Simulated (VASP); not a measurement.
# Ta2HN in VASP: notebook

Ta2HN is run at these levels: PBE+D3(BJ); tasks: single point.

Program: VASP 6.6.1. These are calculated values, not measurements. Logs are shortened: lines on timing, memory, paths and dates and some standing lists are left out, and cuts for length are marked.

### 1 The cell of the first run

The cell holds a slab with vacuum, 4 atoms: a = 3.071 Å, b = 3.071 Å, c = 19.357 Å, α = 90.00°, β = 90.00°, γ = 120.00°.

### 2 Single point, PBE+D3(BJ), collinear spin

The input, INCAR:

```
  PREC = Accurate
  ENCUT = 520
  EDIFF = 1E-6
  ISMEAR = 0
  SIGMA = 0.1
  LREAL = False
  LASPH = True
  NELM = 200
  ALGO = Normal
  ISIF = 2
  LWAVE = False
  LCHARG = True
  ISPIN = 2
  MAGMOM = 0 0 0 1
  LORBIT = 11
  LMAXMIX = 4
  LDIPOL = True
  IDIPOL = 3
  DIPOL = 0.5 0.5 0.305
  GGA = PE
  IVDW = 12
  LELF = True
  LVHAR = True
  LVACPOTAV = True
  NBANDS = 26
  GGA_COMPAT = False
  NELMDL = -8
```

The input, KPOINTS:

```
regular mesh
0
Gamma
  9 9 1
```

The input, POSCAR:

```
Ta2HN
1.0
    3.0708588097      0.0000000000      0.0000000000
   -1.5354294049      2.6594417407      0.0000000000
    0.0000000000      0.0000000000     19.3570194332
Ta N H
2 1 1
Direct
    0.3333333333      0.6666666667      0.3284090020
    0.6666666667      0.3333333333      0.2066433840
    0.0000000000      0.0000000000      0.2675261930
    0.8888888889      0.1111111111      0.4193320909
```

Potentials or basis: VASP PAW PBE potentials, release 64 (Ta_pv, N, H).

Launch:

```bash
$ cat potpaw_PBE.64/Ta_pv/POTCAR potpaw_PBE.64/N/POTCAR potpaw_PBE.64/H/POTCAR > POTCAR
$ mpirun -np 1 vasp_std > vasp.out
```

OUTCAR:

```text
PREC = Accurate
   ENCUT = 520
   EDIFF = 1E-6
   ISMEAR = 0
   LREAL = False
   LASPH = True
   NELM = 200
   ISIF = 2
   ISPIN = 2
   LORBIT = 11
   GGA = PE
   IVDW = 12
   NELMDL = -8
 IVDW          = 12

 ion  position               nearest neighbor table
   1  0.333  0.667  0.328-   3 2.13   3 2.13   3 2.13   2 2.95   2 2.95   2 2.95
   2  0.667  0.333  0.207-   3 2.13   3 2.13   3 2.13   1 2.95   1 2.95   1 2.95
   3  0.000  0.000  0.268-   1 2.13   2 2.13   2 2.13   1 2.13   2 2.13   1 2.13
   4  0.889  0.111  0.419-

  LATTYP: Found a hexagonal cell.
 ALAT       =     3.0708588097
 C/A-ratio  =     6.3034547118

  Lattice vectors:

 A1 = (   3.0708588097,   0.0000000000,   0.0000000000)
 A2 = (  -1.5354294049,   2.6594417407,   0.0000000000)
 A3 = (   0.0000000000,   0.0000000000,  19.3570194332)

Analysis of symmetry for initial positions (statically):
=====================================================================
 Subroutine PRICEL returns:
 Original cell was already a primitive cell.

 Routine SETGRP: Setting up the symmetry group for a
 hexagonal supercell.

 Subroutine GETGRP returns: Found  2 space group operations
 (whereof  2 operations were pure point group operations)
 out of a pool of 24 trial point group operations.

The static configuration has the point symmetry C_1h.

Analysis of symmetry for dynamics (positions and initial velocities):
=====================================================================
 Subroutine PRICEL returns:
 Original cell was already a primitive cell.

 Routine SETGRP: Setting up the symmetry group for a
 hexagonal supercell.

 Subroutine GETGRP returns: Found  2 space group operations
 (whereof  2 operations were pure point group operations)
 out of a pool of 24 trial point group operations.

The dynamic configuration has the point symmetry C_1h.

Analysis of structural, dynamic, and magnetic symmetry:
=====================================================================
 Subroutine PRICEL returns:
 Original cell was already a primitive cell.

 Routine SETGRP: Setting up the symmetry group for a
 hexagonal supercell.

 Subroutine GETGRP returns: Found  2 space group operations
 (whereof  2 operations were pure point group operations)
 out of a pool of 24 trial point group operations.

The overall configuration has the point symmetry C_1h.

 Subroutine INISYM returns: Found  2 space group operations
 (whereof  2 operations are pure point group operations),
 and found     1 'primitive' translations

----------------------------------------------------------------------------------------

                                     Primitive cell

  volume of cell :     158.0843

  direct lattice vectors                    reciprocal lattice vectors
     3.070858810  0.000000000  0.000000000     0.325641803  0.188009383  0.000000000
    -1.535429405  2.659441741  0.000000000     0.000000000  0.376018765  0.000000000
     0.000000000  0.000000000 19.357019433     0.000000000  0.000000000  0.051660846

  length of vectors
     3.070858810  3.070858810 19.357019433     0.376018765  0.376018765  0.051660846

  position of ions in fractional coordinates (direct lattice)
     0.333333333  0.666666667  0.328409002
     0.666666667  0.333333333  0.206643384
     0.000000000  0.000000000  0.267526193
     0.888888889  0.111111111  0.419332091

  ion indices of the primitive-cell ions
   primitive index   ion index
                 1           1
                 2           2
                 3           3
                 4           4

----------------------------------------------------------------------------------------

 KPOINTS: regular mesh

Automatic generation of k-mesh.
 Grid dimensions read from file:
 generate k-points for:    9    9    1

 Generating k-lattice:

  Cartesian coordinates                     Fractional coordinates (reciprocal lattice)
     0.036182423  0.020889931  0.000000000     0.111111111 -0.000000000  0.000000000
     0.000000000  0.041779863  0.000000000     0.000000000  0.111111111  0.000000000
     0.000000000  0.000000000  0.051660846     0.000000000  0.000000000  1.000000000

  Length of vectors
     0.041779863  0.041779863  0.051660846

  Shift w.r.t. Gamma in fractional coordinates (k-lattice)
     0.000000000  0.000000000  0.000000000

 Subroutine IBZKPT returns following result:
 ===========================================

 Found     25 irreducible k-points:

 Following reciprocal coordinates:
            Coordinates               Weight
  0.000000  0.000000  0.000000      1.000000
  0.111111 -0.000000  0.000000      4.000000
 -0.111111  0.111111  0.000000      2.000000
  0.222222 -0.000000  0.000000      4.000000
 -0.222222  0.222222  0.000000      2.000000
  0.333333 -0.000000  0.000000      4.000000
[... 16 lines left out ...]
 -0.222222 -0.444444  0.000000      4.000000
  0.444444  0.333333  0.000000      4.000000
   k-points           NKPTS =     25   k-points in BZ     NKDIM =     25   number of bands    NBANDS=     26
   number of dos      NEDOS =    301   number of ions     NIONS =      4
   total plane-waves  NPLWV =  82944
   dimension x,y,z NGX =    24 NGY =   24 NGZ =  144
   dimension x,y,z NGXF=    48 NGYF=   48 NGZF=  288
   ions per type =               2   1   1
   NGX,Y,Z   is equivalent  to a cutoff of  12.99, 12.99, 12.37 a.u.
   NGXF,Y,Z  is equivalent  to a cutoff of  25.99, 25.99, 24.73 a.u.
 SYSTEM =  unknown system
   PREC   = accura    normal or accurate (medium, high low for compatibility)
   ISTART =      0    job   : 0-new  1-cont  2-samecut
   ICHARG =      2    charge: 1-file 2-atom 10-const
   ISPIN  =      2    spin polarized calculation?
   LNONCOLLINEAR =      F non collinear calculations
   LSORBIT =      F    spin-orbit coupling
   LASPH  =      T    aspherical Exc in radial PAW
   ENCUT  =  520.0 eV  38.22 Ry    6.18 a.u.   5.71  5.71 35.99*2*pi/ulx,y,z
   NELM   =    200;   NELMIN=  2; NELMDL= -8     # of ELM steps
   EDIFF  = 0.1E-05   stopping-criterion for ELM
   LREAL  =      F    real-space projection
   EDIFFG = 0.1E-04   stopping-criterion for IOM
   NSW    =      0    number of steps for IOM
   IBRION =     -1    ionic relax: 0-MD 1-quasi-New 2-CG
   NFREE  =      0    steps in history (QN), initial steepest desc. (CG)
   ISIF   =      2    stress and relaxation
   ISYM   =      2    0-nonsym 1-usesym 2-fastsym
   POTIM  = 0.5000    time-step for ionic-motion
   TEBEG  =    0.0;   TEEND  =   0.0 temperature during run
   PSTRESS=    0.0 pullay stress
   NELECT =      28.0000    total number of electrons
   NUPDOWN=      -1.0000    fix difference up-down
   EMIN   =  10.00;   EMAX   =-10.00  energy-range for DOS
   EFERMI =   0.00;   METHOD = LEGACY
   ISMEAR =     0;   SIGMA  =   0.10  broadening in eV -4-tet -1-fermi 0-gaus
   EFERMI_NEDOS =   21; number of points for ismear=-14 and -15
   IALGO  =     38    algorithm
   IMIX   =      4    mixing-type and parameters
     AMIX     =   0.40;   BMIX     =  1.00
     AMIX_MAG =   1.60;   BMIX_MAG =  1.00
  volume/ion in A,a.u.               =      39.52       266.70
  Fermi-wavevector in a.u.,A,eV,Ry     =   0.919386  1.737388 11.500606  0.845271
  Thomas-Fermi vector in A             =   2.044574
   LORBIT       =     11    0 simple, 1 ext, 2 COOP (PROOUT), +10 PAW based schemes
   GGA     = PE    functional components
   LHFCALC =     F    Hartree Fock is set to
   AEXX    =    0.0000 exact exchange contribution
   IVDW    =    12    specifies the selected vdW correction
   LEPSILON=     F    determine dielectric tensor
   LRPA    =     F    only Hartree local field effects (RPA)
 spin polarized calculation
 Gauss-broadening in eV      SIGMA  =   0.10
  energy-cutoff  :      520.00
  volume of cell :      158.08
 maximum number of plane-waves:      4278
   NGX = 11   NGY = 11   NGZ = 71

 dipolmoment           0.000000      0.000000     -0.000636 electrons x Angstroem

 number of electron      28.0000002 magnetization       0.0006020

 number of electron      28.0000002 magnetization      -0.0000184

 dipolmoment           0.000000      0.000000      0.012476 electrons x Angstroem

 Free energy of the ion-electron system (eV)
  ---------------------------------------------------
  ext. energy  EPLUGINS =         0.00000000
  ---------------------------------------------------
  free energy    TOTEN  =       -34.84466306 eV

  energy without entropy =      -34.84089559  energy(sigma->0) =      -34.84277933

 E-fermi :  -1.5913     XC(G=0):  -4.4876

 val. band max:       -1.6331705798   @ k =  -0.1111   0.4444   0.0000
 cond. band min:      -1.4724056357   @ k =  -0.1111   0.3333   0.0000
 fundamental gap:      0.1607649441
 Fermi energy:        -1.5913090381

 spin component 1

 k-point     1 :       0.0000    0.0000    0.0000
  band No.  band energies     occupation
      1     -37.4043      1.00000
      2     -36.6923      1.00000
      3     -36.6551      1.00000
      4     -36.6086      1.00000
      5     -36.3513      1.00000
      6     -36.3386      1.00000
[... 685 lines left out ...]
     25       7.0149      0.00000
     26       7.6481      0.00000

 [... further k-points ...]

 spin component 2

 k-point     1 :       0.0000    0.0000    0.0000
  band No.  band energies     occupation
      1     -37.4043      1.00000
      2     -36.6923      1.00000
      3     -36.6551      1.00000
      4     -36.6086      1.00000
      5     -36.3513      1.00000
      6     -36.3386      1.00000
[... 685 lines left out ...]
     25       7.0144      0.00000
     26       7.6410      0.00000

 [... further k-points ...]

------------------------ aborting loop because EDIFF is reached ----------------------------------------

 Edisp (eV)   -0.95453

 E8    (eV) :    -0.4678

  FORCE on cell =-STRESS in cart. coord.  units (eV):
  Direction    XX          YY          ZZ          XY          YZ          ZX
  --------------------------------------------------------------------------------------
  -------------------------------------------------------------------------------------
  Total      -0.59105    -1.58733    -2.00884    -0.86280    -0.00421     0.00729
  in kB      -5.99025   -16.08750   -20.35952    -8.74447    -0.04267     0.07391
  external pressure =      -14.15 kB  Pullay stress =        0.00 kB

 VOLUME and BASIS-vectors are now :
 -----------------------------------------------------------------------------
  energy-cutoff  :      520.00
  volume of cell :      158.08
      direct lattice vectors                 reciprocal lattice vectors
     3.070858810  0.000000000  0.000000000     0.325641803  0.188009383  0.000000000
    -1.535429405  2.659441741  0.000000000     0.000000000  0.376018765  0.000000000
     0.000000000  0.000000000 19.357019433     0.000000000  0.000000000  0.051660846

 POSITION                                       TOTAL-FORCE (eV/Angst)
 -----------------------------------------------------------------------------------
     -0.00000      1.77296      6.35702         0.065851     -0.038019      2.298229
      1.53543      0.88648      4.00000        -0.101365      0.058523     -0.751569
      0.00000      0.00000      5.17851         0.100105     -0.057796      0.344841
      2.55905      0.29549      8.11702        -0.064591      0.037292     -1.891501
 -----------------------------------------------------------------------------------
    total drift:                                0.000005     -0.000003     -0.000287

  FREE ENERGIE OF THE ION-ELECTRON SYSTEM (eV)
  ---------------------------------------------------
  free  energy   TOTEN  =       -35.7991978598 eV

  energy  without entropy=      -35.7954303912  energy(sigma->0) =      -35.79731413

 vacuum level on the upper side and lower side of the slab         3.528         3.248

 total charge

# of ion       s       p       d       tot
------------------------------------------
    1        0.274   6.199   2.407   8.879
    2        0.311   6.207   2.345   8.863
    3        1.250   2.534   0.000   3.784
    4        0.436   0.004   0.000   0.440
--------------------------------------------------
tot          2.271  14.944   4.752  21.966

 magnetization (x)

# of ion       s       p       d       tot
------------------------------------------
    1        0.000   0.000   0.000   0.000
    2        0.000  -0.000  -0.000  -0.000
    3        0.000  -0.000   0.000   0.000
    4       -0.000   0.000   0.000  -0.000
--------------------------------------------------
tot         -0.000   0.000   0.000   0.000
```

Wall time 8.5 min (1 thread of Oxide Virtual Turin-like, shared host); peak memory 0.4 GiB.

What came out:

```yaml
Free_energy: -35.7992 eV
Largest_force: 2.299 eV/Å
Band_gap_on_the_k_mesh: zero (filled and empty bands overlap)
Net_moment: 0.00 μB per cell
Valence_electrons_inside_the_program's_atomic_spheres: Ta 8.88, 8.86; N 3.78; H 0.44
Dispersion_energy_per_atom: -0.239 eV
```

Forces on the atoms (eV/Å):
```
Ta   0.066 -0.038  2.298
Ta  -0.101  0.059 -0.752
N    0.100 -0.058  0.345
H   -0.065  0.037 -1.892
```

Caveat: spin-orbit coupling is left out, which moves the levels of the heavy elements.

### 3 Single point, PBE+D3(BJ), collinear spin

The input, INCAR:

```
PREC = Accurate
ENCUT = 520
EDIFF = 1E-6
ISMEAR = 0
SIGMA = 0.1
LREAL = F
LASPH = T
NELM = 200
ALGO = Normal
ISIF = 2
LWAVE = F
LCHARG = F
ISPIN = 2
MAGMOM = 0 0 0 1
LORBIT = 11
LMAXMIX = 4
LDIPOL = T
IDIPOL = 3
DIPOL = 0.5 0.5 0.316
GGA = PE
IVDW = 12
NBANDS = 26
GGA_COMPAT = F
NELMDL = -8
```

KPOINTS is that of step 2.

POSCAR, as its differences from that of step 2:

```diff
@@ -11,2 +11,2 @@
     0.0000000000      0.0000000000      0.2675261930
-    0.8888888889      0.1111111111      0.4193320909
+    0.8888888889      0.1111111111      0.4611773762
```

Potentials or basis: VASP PAW PBE potentials, release 64 (Ta_pv, N, H).

Launch:

```bash
$ cat potpaw_PBE.64/Ta_pv/POTCAR potpaw_PBE.64/N/POTCAR potpaw_PBE.64/H/POTCAR > POTCAR
$ mpirun -np 1 vasp_std > vasp.out
```

Run time: 10 min. Hardware: 1 thread of Oxide Virtual Turin-like, shared host; peak memory 0.41 GiB.

Results (log left out):

```
Free energy                                           : -34.1015 eV
Largest force                                         : 2.261 eV/Å
Band gap on the k mesh                                : zero (filled and empty bands overlap)
Net moment                                            : 0.00 μB per cell
Valence electrons inside the program's atomic spheres : Ta 8.86, 8.87; N 3.78; H 0.36
Dispersion energy per atom                            : -0.241 eV
```

Forces on the atoms (eV/Å):
```
Ta  -0.020  0.011  2.261
Ta  -0.047  0.027 -0.568
N    0.079 -0.045  0.262
H   -0.012  0.007 -1.955
```

Levels at points of the mesh, in eV from the Fermi level:
Spin up:
| k point | band 12 | band 13 | band 14 | band 15 | band 16 | band 17 |
| --- | --- | --- | --- | --- | --- | --- |
| (0.00, 0.00, 0.00) | -2.17 | -0.89 | -0.63 | -0.62 | 0.96 | 1.39 |
Spin down:
| k point | band 10 | band 11 | band 12 | band 13 | band 14 | band 15 | band 16 | band 17 | band 18 | band 19 |
| --- | --- | --- | --- | --- | --- | --- | --- | --- | --- | --- |
| (0.00, 0.00, 0.00) | -6.64 | -3.47 | -2.17 | -0.89 | -0.63 | -0.62 | 0.96 | 1.39 | 1.43 | 1.44 |

Caveat: spin-orbit coupling is left out, which moves the levels of the heavy elements.

The gap in the log of VASP goes by the Fermi energy; the results here count the filled bands.